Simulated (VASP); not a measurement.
# Ag in VASP: single point with r2SCAN

Aim: the single point of Ag with r2SCAN.

All numbers are computed with VASP 6.6.1; they aren't measurements. Logs are shortened: lines on timing, memory, paths and dates and some standing lists are left out, and cuts for length are marked.

## (1) The cell of the first run

The cell holds a sublattice, 2 atoms: a = 4.897 Å, b = 4.897 Å, c = 6.001 Å, α = 65.92°, β = 65.92°, γ = 60.00°.

## (2) Single point, r2SCAN

Contents of POSCAR:

```
Ag
1.0
   -2.4485209264      4.2409626479      0.0000000000
   -4.8970418528      0.0000000000      0.0000000000
   -2.4485209264      1.4136542160      5.2934548469
Ag
2
Direct
    0.0000000000      0.0000000000      0.0000000000
    0.5000000000      0.5000000000      0.5000000000
```

Contents of INCAR.step1:

```
SYSTEM = Ag
PREC = Accurate ; ENCUT = 440
ISMEAR = 0 ; SIGMA = 0.1
LREAL = .FALSE. ; LASPH = .TRUE.
NELM = 120 ; NBANDS = 18
GGA = PE ; ALGO = Normal
EDIFF = 1E-5 ; LWAVE = .TRUE.
LCHARG = .FALSE. ; GGA_COMPAT = .FALSE.
```

Contents of INCAR.step2:

```
SYSTEM = Ag
PREC = Accurate ; ENCUT = 440
EDIFF = 1E-6 ; ISMEAR = 0
SIGMA = 0.1 ; LREAL = .FALSE.
LASPH = .TRUE. ; NELM = 120
ALGO = Normal ; ISIF = 2
LWAVE = .FALSE. ; LCHARG = .TRUE.
METAGGA = R2SCAN ; LMIXTAU = .TRUE.
LELF = .TRUE. ; LVHAR = .TRUE.
NBANDS = 18 ; ISTART = 1
GGA_COMPAT = .FALSE.
```

Contents of KPOINTS:

```
regular mesh
0
G
  6 6 6
  0 0 0
```

Potentials or basis: VASP PAW PBE potentials, release 64 (Ag).

Launch:

```
> cat potpaw_PBE.64/Ag/POTCAR > POTCAR
> cp INCAR.step1 INCAR
> mpirun -np 1 vasp_std > vasp.out
> cp INCAR.step2 INCAR
> mpirun -np 1 vasp_std > vasp.out
```

OUTCAR:

```text
SYSTEM = Ag
   PREC = Accurate
   ENCUT = 440
   EDIFF = 1E-6
   ISMEAR = 0
   LREAL = .FALSE.
   LASPH = .TRUE.
   NELM = 120
   ISIF = 2
   METAGGA = R2SCAN
   ISTART = 1

 ion  position               nearest neighbor table
   1  0.000  0.000  0.000-
   2  0.500  0.500  0.500-

  LATTYP: Found a trigonal (rhomboedric) cell.
 ALAT       =     6.0011946465
 COS(alpha) =     0.6670628869

  Lattice vectors:

 A1 = (  -0.0000000000,  -2.8273084319,   5.2934548469)
 A2 = (   2.4485209264,   1.4136542160,   5.2934548469)
 A3 = (  -2.4485209264,   1.4136542160,   5.2934548469)

Analysis of symmetry for initial positions (statically):
=====================================================================
 Subroutine PRICEL returns following result:

  LATTYP: Found a trigonal (rhomboedric) cell.
 ALAT       =     3.8728334619
 COS(alpha) =     0.2005708285

  Lattice vectors:

 A1 = (  -2.4485209264,  -1.4136542160,   2.6467274235)
 A2 = (   2.4485209264,  -1.4136542160,   2.6467274235)
 A3 = (   0.0000000000,   2.8273084320,   2.6467274234)

   2 primitive cells build up your supercell.

 Routine SETGRP: Setting up the symmetry group for a
 trigonal (rhombohedral) supercell.

 Subroutine GETGRP returns: Found 12 space group operations
 (whereof 12 operations were pure point group operations)
 out of a pool of 12 trial point group operations.

The static configuration has the point symmetry D_3d.

Analysis of symmetry for dynamics (positions and initial velocities):
=====================================================================
 Subroutine PRICEL returns following result:

  LATTYP: Found a trigonal (rhomboedric) cell.
 ALAT       =     3.8728334619
 COS(alpha) =     0.2005708285

  Lattice vectors:

 A1 = (  -2.4485209264,  -1.4136542160,   2.6467274235)
 A2 = (   2.4485209264,  -1.4136542160,   2.6467274235)
 A3 = (   0.0000000000,   2.8273084320,   2.6467274234)

   2 primitive cells build up your supercell.

 Routine SETGRP: Setting up the symmetry group for a
 trigonal (rhombohedral) supercell.

 Subroutine GETGRP returns: Found 12 space group operations
 (whereof 12 operations were pure point group operations)
 out of a pool of 12 trial point group operations.

The dynamic configuration has the point symmetry D_3d.

 Subroutine INISYM returns: Found 12 space group operations
 (whereof 12 operations are pure point group operations),
 and found     2 'primitive' translations

----------------------------------------------------------------------------------------

                                     Primitive cell

  volume of cell :      54.9677

  direct lattice vectors                    reciprocal lattice vectors
    -2.448520926 -1.413654216  2.646727423    -0.204204912 -0.117897761  0.125941693
     2.448520926 -1.413654216  2.646727423     0.204204912 -0.117897761  0.125941693
     0.000000000  2.827308432  2.646727423     0.000000000  0.235795522  0.125941693

  length of vectors
     3.872833462  3.872833462  3.872833462     0.267321601  0.267321601  0.267321601

  position of ions in fractional coordinates (direct lattice)
     0.000000000  0.000000000  0.000000000

  ion indices of the primitive-cell ions
   primitive index   ion index
                 1           1

----------------------------------------------------------------------------------------

 KPOINTS: regular mesh

Automatic generation of k-mesh.
 Grid dimensions read from file:
 generate k-points for:    6    6    6

 Generating k-lattice:

  Cartesian coordinates                     Fractional coordinates (reciprocal lattice)
     0.000000000  0.039299254 -0.010495141     0.166666667  0.000000000  0.000000000
    -0.034034152 -0.019649627 -0.010495141     0.000000000  0.166666667  0.000000000
     0.000000000  0.000000000  0.031485423     0.000000000  0.000000000  0.166666667

  Length of vectors
     0.040676521  0.040676521  0.031485423

  Shift w.r.t. Gamma in fractional coordinates (k-lattice)
     0.000000000  0.000000000  0.000000000

 Subroutine IBZKPT returns following result:
 ===========================================

 Found     32 irreducible k-points:

 Following reciprocal coordinates:
            Coordinates               Weight
  0.000000  0.000000  0.000000      1.000000
  0.166667  0.000000  0.000000      6.000000
  0.333333  0.000000 -0.000000      6.000000
  0.500000  0.000000  0.000000      3.000000
  0.166667  0.166667 -0.000000      6.000000
  0.333333  0.166667 -0.000000     12.000000
[... 16 lines left out ...]
 -0.166667  0.500000  0.166667     12.000000
 -0.333333 -0.333333  0.166667      6.000000
 [... further k-points ...]
   k-points           NKPTS =     32   k-points in BZ     NKDIM =     32   number of bands    NBANDS=     18
   number of dos      NEDOS =    301   number of ions     NIONS =      2
   total plane-waves  NPLWV =  54432
   dimension x,y,z NGX =    36 NGY =   36 NGZ =   42
   dimension x,y,z NGXF=    72 NGYF=   72 NGZF=   84
   ions per type =               2
   NGX,Y,Z   is equivalent  to a cutoff of  12.22, 12.22, 11.63 a.u.
   NGXF,Y,Z  is equivalent  to a cutoff of  24.44, 24.44, 23.27 a.u.
 SYSTEM =  Ag
   PREC   = accura    normal or accurate (medium, high low for compatibility)
   ISTART =      1    job   : 0-new  1-cont  2-samecut
   ICHARG =      0    charge: 1-file 2-atom 10-const
   ISPIN  =      1    spin polarized calculation?
   LNONCOLLINEAR =      F non collinear calculations
   LSORBIT =      F    spin-orbit coupling
   LASPH  =      T    aspherical Exc in radial PAW
   ENCUT  =  440.0 eV  32.34 Ry    5.69 a.u.   8.38  8.38 10.26*2*pi/ulx,y,z
   NELM   =    120;   NELMIN=  2; NELMDL=  0     # of ELM steps
   EDIFF  = 0.1E-05   stopping-criterion for ELM
   LREAL  =      F    real-space projection
   EDIFFG = 0.1E-04   stopping-criterion for IOM
   NSW    =      0    number of steps for IOM
   IBRION =     -1    ionic relax: 0-MD 1-quasi-New 2-CG
   NFREE  =      0    steps in history (QN), initial steepest desc. (CG)
   ISIF   =      2    stress and relaxation
   ISYM   =      2    0-nonsym 1-usesym 2-fastsym
   POTIM  = 0.5000    time-step for ionic-motion
   TEBEG  =    0.0;   TEEND  =   0.0 temperature during run
   PSTRESS=    0.0 pullay stress
   NELECT =      22.0000    total number of electrons
   NUPDOWN=      -1.0000    fix difference up-down
   EMIN   =  10.00;   EMAX   =-10.00  energy-range for DOS
   EFERMI =   0.00;   METHOD = LEGACY
   ISMEAR =     0;   SIGMA  =   0.10  broadening in eV -4-tet -1-fermi 0-gaus
   EFERMI_NEDOS =   21; number of points for ismear=-14 and -15
   IALGO  =     38    algorithm
   IMIX   =      4    mixing-type and parameters
     AMIX     =   0.40;   BMIX     =  1.00
     AMIX_MAG =   1.60;   BMIX_MAG =  1.00
  volume/ion in A,a.u.               =      54.97       370.94
  Fermi-wavevector in a.u.,A,eV,Ry     =   0.957569  1.809542 12.475694  0.916938
  Thomas-Fermi vector in A             =   2.086598
   LORBIT       =      0    0 simple, 1 ext, 2 COOP (PROOUT), +10 PAW based schemes
   METAGGA = R2SCAN    functional components
   LHFCALC =     F    Hartree Fock is set to
   AEXX    =    0.0000 exact exchange contribution
   IVDW    =     0    specifies the selected vdW correction
   LEPSILON=     F    determine dielectric tensor
   LRPA    =     F    only Hartree local field effects (RPA)
 non-spin polarized calculation
 Gauss-broadening in eV      SIGMA  =   0.10
  energy-cutoff  :      440.00
  volume of cell :      109.94
 maximum number of plane-waves:      2346
 NGX is ok and might be reduce to    36

 number of electron      21.9999987 magnetization

 Free energy of the ion-electron system (eV)
  ---------------------------------------------------
  ext. energy  EPLUGINS =         0.00000000
  ---------------------------------------------------
  free energy    TOTEN  =       -38.77343879 eV

  energy without entropy =      -38.76578926  energy(sigma->0) =      -38.76961403

 E-fermi :  -0.5151     XC(G=0):  -6.8621

 val. band max:       -0.5406206488   @ k =  -0.1667   0.5000   0.1667
 cond. band min:      -0.5096266543   @ k =   0.0000   0.0000   0.3333
 fundamental gap:      0.0309939945
 Fermi energy:        -0.5151089911

 k-point     1 :       0.0000    0.0000    0.0000
  band No.  band energies     occupation
      1      -4.1926      2.00000
      2      -4.1926      2.00000
      3      -4.1395      2.00000
      4      -4.0692      2.00000
      5      -4.0692      2.00000
      6      -3.8390      2.00000
[... 10 lines left out ...]
     17       7.8239      0.00000
     18       7.8239      0.00000

 k-point     2 :       0.1667    0.0000    0.0000
  band No.  band energies     occupation
      1      -4.1714      2.00000
      2      -4.1615      2.00000
      3      -4.1094      2.00000
      4      -4.0628      2.00000
      5      -4.0433      2.00000
      6      -3.8536      2.00000
[... 10 lines left out ...]
     17       7.0448      0.00000
     18       7.4419      0.00000

 k-point     3 :       0.3333    0.0000   -0.0000
  band No.  band energies     occupation
      1      -4.1070      2.00000
      2      -4.0760      2.00000
      3      -4.0436      2.00000
      4      -4.0287      2.00000
      5      -3.9816      2.00000
      6      -3.9106      2.00000
[... 10 lines left out ...]
     17       6.0058      0.00000
     18       6.3549      0.00000

 k-point     4 :       0.5000    0.0000    0.0000
  band No.  band energies     occupation
      1      -4.0083      2.00000
      2      -4.0083      2.00000
      3      -3.9804      2.00000
      4      -3.9804      2.00000
      5      -3.9633      2.00000
      6      -3.9633      2.00000
[... 375 lines left out ...]
      4      -4.0326      2.00000
      5      -3.9445      2.00000
      6      -3.8897      2.00000
[... 10 lines left out ...]
     17       7.4380      0.00000
     18       8.8264      0.00000

 k-point    23 :      -0.1667    0.5000    0.1667
  band No.  band energies     occupation
      1      -4.1267      2.00000
      2      -4.1106      2.00000
      3      -4.0463      2.00000
      4      -4.0246      2.00000
      5      -3.9219      2.00000
      6      -3.9161      2.00000
[... 10 lines left out ...]
     17       7.0975      0.00000
     18       7.9517      0.00000

 k-point    24 :      -0.3333   -0.3333    0.1667
  band No.  band energies     occupation
      1      -4.1473      2.00000
      2      -4.1287      2.00000
      3      -4.0989      2.00000
      4      -4.0535      2.00000
      5      -3.9277      2.00000
      6      -3.9013      2.00000
[... 10 lines left out ...]
     17       8.6124      0.00000
     18       8.9693      0.00000

 [... further k-points ...]

------------------------ aborting loop because EDIFF is reached ----------------------------------------

  FORCE on cell =-STRESS in cart. coord.  units (eV):
  Direction    XX          YY          ZZ          XY          YZ          ZX
  --------------------------------------------------------------------------------------
  -------------------------------------------------------------------------------------
  Total       -2.9722872     -2.9722872     -3.5680524      0.0000000     -0.0000000     -0.0000000
  in kB      -43.3175487    -43.3175487    -52.0001185      0.0000000     -0.0000000     -0.0000000
  external PRESSURE =     -46.2117386 kB  Pullay stress =       0.0000000 kB

 VOLUME and BASIS-vectors are now :
 -----------------------------------------------------------------------------
  energy-cutoff  :      440.00
  volume of cell :      109.94
      direct lattice vectors                 reciprocal lattice vectors
    -2.448520926  4.240962648  0.000000000     0.000000000  0.235795522 -0.062970847
    -4.897041853  0.000000000  0.000000000    -0.204204912 -0.117897761 -0.062970847
    -2.448520926  1.413654216  5.293454847     0.000000000  0.000000000  0.188912540

 POSITION                                       TOTAL-FORCE (eV/Angst)
 -----------------------------------------------------------------------------------
      0.00000      0.00000      0.00000        -0.000000      0.000000      0.000000
     -4.89704      2.82731      2.64673         0.000000     -0.000000     -0.000000
 -----------------------------------------------------------------------------------
    total drift:                               -0.000000      0.000000      0.000000

  FREE ENERGIE OF THE ION-ELECTRON SYSTEM (eV)
  ---------------------------------------------------
  free  energy   TOTEN  =       -38.7734387942 eV

  energy  without entropy=      -38.7657892621  energy(sigma->0) =      -38.76961403
```

Wall time 2.6 min (1 thread of Intel Xeon 8481C, shared host); peak memory 0.24 GiB.

Results:

| Quantity | Value |
| --- | --- |
| Free energy | -38.7734 eV |
| Pressure | -4.6 GPa |
| Band gap on the k mesh | zero (bands 11 and 12 overlap by 1.44 eV) |

Stress tensor (GPa, compression positive):
```
-4.33  0.00  0.00
 0.00 -4.33  0.00
 0.00  0.00 -5.20
```

Levels at points of the mesh, in eV from the Fermi level:
```tsv
k point	band 7	band 8	band 9	band 10	band 11	band 12	band 13	band 14	band 15	band 16
(0.00, 0.00, 0.00)	-3.32	-3.32	-3.18	-3.18	-2.55	3.02	3.23	6.08	6.08	8.15
(0.50, 0.00, 0.00)	-3.42	-3.42	-3.38	-3.38	-0.25	-0.25	4.31	4.31	5.87	5.87
(0.50, 0.50, 0.00)	-3.36	-3.33	-3.31	-3.18	-0.18	1.37	1.69	2.58	4.17	6.42
(0.00, 0.00, 0.50)	-3.42	-3.42	-3.42	-3.42	-1.12	-1.12	6.73	6.73	6.73	6.73
```

Caveat: the PAW data sets were made with another functional, which shifts forces and pressure a little.

The gap in the log of VASP goes by the Fermi energy; the results here count the filled bands.